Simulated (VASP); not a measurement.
A run of VASP 6.6.1:

File INCAR:

```
  ALGO = Normal
  EDIFF = 1E-7
  EDIFFG = -0.01
  ENCUT = 500
  GGA = PS
  GGA_COMPAT = F
  IBRION = 2
  ISIF = 3
  ISMEAR = 0
  LASPH = T
  LCHARG = F
  LREAL = F
  LWAVE = F
  NELM = 120
  NELMIN = 4
  NSW = 60
  PREC = Accurate
  SIGMA = 0.1
```

KPOINTS

```
k-points
0
Gamma
  4 4 4
```

POSCAR

```
SrTl3
1.0
    4.9441873400      0.0000000000      0.0000000000
    0.0000000000      4.9441873400      0.0000000000
    0.0000000000      0.0000000000      4.9441873400
Sr Tl
1 3
Direct
    0.0000000000      0.0000000000      0.0000000000
    0.0000000000      0.5000000000      0.5000000000
    0.5000000000      0.0000000000      0.5000000000
    0.5000000000      0.5000000000      0.0000000000
```

Potentials or basis: VASP PAW PBE potentials, release 64 (Sr_sv, Tl_d).

Launch:

```console
$ cat potpaw_PBE.64/Sr_sv/POTCAR potpaw_PBE.64/Tl_d/POTCAR > POTCAR
$ mpirun -np 1 vasp_std > vasp.out
```

Hardware: 1 thread of Intel(R) Xeon(R) Processor (Emerald Rapids) (shared host).

Question: Estimate the wall time of this run.

Answer: Run time: 48 s on 1 thread of Intel(R) Xeon(R) Processor (Emerald Rapids) (shared host), peak memory 0.23 GiB. Counts: scf iterations 31, k points 10, ion steps 3.
